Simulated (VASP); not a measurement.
Runs of VASP 6.6.1 on Cs2HgSe2. The structure is that of space group Pbam (No. 55), or close to it. The cells are those of the table. 

```csv
cell,gap on the mesh (eV),pressure (GPa),largest force (eV/Å)
"a = 8.285, b = 10.401, c = 4.767 Å, 10 atoms",(b),1.5,0.64
"a = 8.541, b = 10.723, c = 4.914 Å, 10 atoms",1.75,(a),0.14
"a = 8.372, b = 10.510, c = 4.817 Å, 10 atoms",1.90,(c),0.34
"a = 8.457, b = 10.618, c = 4.866 Å, 10 atoms",1.82,0.1,0.08
```

Alike in all rows: task single point; level PBE; potentials or basis VASP PAW PBE potentials, release 64 (Cs_sv, Hg, Se); no spin polarisation; k mesh 4 × 2 × 4; cutoff (eV) 520; smearing gaussian 0.01 eV.

Question: Fill in the values left out.

Answer: (a) -0.4; (b) 1.99; (c) 0.8.

Caveats: spin-orbit coupling is left out, which moves the levels of the heavy elements.

A k mesh can miss the band edges, and the runs leave out spin-orbit coupling on Cs, Hg, Se.

Cost: 4 timed runs behind this (PBE single point; inputs of 10 atoms) needed 5.2 to 5.9 min of wall time each, on one MPI rank of Intel Xeon 6975P-C (Granite Rapids) or Intel Xeon Platinum 8559C (Emerald Rapids). Launch command: `mpirun -np 1 vasp_std > vasp.out`. The hosts were shared with other jobs.
